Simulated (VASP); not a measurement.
# Ti6InO16 (a cell with a defect): single point with PBE

The system is Ti6InO16 (a cell with a defect).

```
Ti O In
1.0
     4.64354    4.64354    0.00000
    -4.64354    4.64354    0.00000
     0.00000    0.00000    5.92737
Ti O In
6 16 1
Direct
  0.95418 0.49685 0.02424
  0.50081 0.99607 0.04639
  0.99081 0.01592 0.29823
  0.05042 0.50497 0.55369
  0.49548 0.97773 0.54462
  0.00413 0.98542 0.79501
  0.17169 0.48414 0.23247
  0.70881 0.01205 0.26607
  0.98016 0.19700 0.98327
  0.54730 0.73496 0.97945
  0.98546 0.79557 0.01120
  0.54733 0.26275 0.95730
  0.27613 0.02028 0.22018
  0.79576 0.48857 0.26440
  0.21116 0.50707 0.78176
  0.72388 0.97906 0.71372
  0.01731 0.20340 0.51281
  0.45206 0.72955 0.44641
  0.02157 0.80092 0.48437
  0.44324 0.25878 0.46283
  0.29160 0.98493 0.76545
  0.82716 0.50648 0.73220
  0.48243 0.49371 0.19697
```

```yaml
Program: VASP 6.6.1
Task: single point
Functional: PBE
Potentials_or_basis: VASP PAW PBE potentials, release 64 (Ti_sv, O, In_d)
Cutoff: 520 eV
k_mesh: 1 × 1 × 1
Occupations: fermi-dirac, width 0.01 eV
Spin: collinear spin
Starting_moments: "[0.0, -0.01, 0.0, 0.0, -0.03, -0.01, 0.0, 0.14, 0.01, 0.0, 0.01, 0.39, 0.05, 0.0, 0.0, 0.07, 0.0, 0.02, 0.0, 0.31, 0.03, 0.0, 0.0] μB"
Fixed_moment: 1 μB
```

```
Largest force                                         : 0.151 eV/Å
Net moment                                            : 1.00 μB per cell
Site moments                                          : Ti -0.00, -0.02, -0.01, -0.03 (each value once); O +0.03, +0.01, +0.00, +0.02, +0.18, +0.10, +0.48 (each value once); In -0.01 μB
Valence electrons inside the program's atomic spheres : Ti 10.54, 10.68, 10.62, 10.63, 10.66, 10.61; O 5.12, 5.13, 5.08, 5.02, 5.10, 5.11, 5.06, 4.96 (each value once); In 11.55
```

Forces on the atoms (eV/Å):
```
Ti   0.045  0.027 -0.011
Ti  -0.010  0.020 -0.022
Ti   0.027  0.020 -0.073
Ti  -0.025 -0.043 -0.142
Ti  -0.053  0.019  0.001
Ti   0.015  0.000 -0.060
O   -0.008 -0.010  0.009
O   -0.026 -0.021  0.019
O   -0.034  0.031  0.031
O    0.039 -0.012 -0.039
O    0.017 -0.022  0.050
O    0.000  0.018 -0.046
O   -0.020 -0.010  0.014
O   -0.018 -0.025  0.081
O    0.068  0.075  0.106
O    0.016  0.013  0.022
O   -0.031  0.044  0.044
O    0.041 -0.064 -0.016
O    0.033 -0.020  0.025
O   -0.023  0.007  0.008
O    0.005  0.008  0.016
O   -0.058 -0.050 -0.014
In   0.000 -0.005 -0.003
```

Run time: 4.8 min on 1 thread of Intel(R) Xeon(R) Processor (Emerald Rapids) (shared host), peak memory 0.41 GiB.

Caveat: the k points lie up to 1.06 Å⁻¹ apart, too coarse for converged energies, forces and pressures; the cell carries a net charge on a neutralising background, which shifts energy and pressure; the total moment is fixed, so each spin has its own Fermi level and the state may be an excited one.
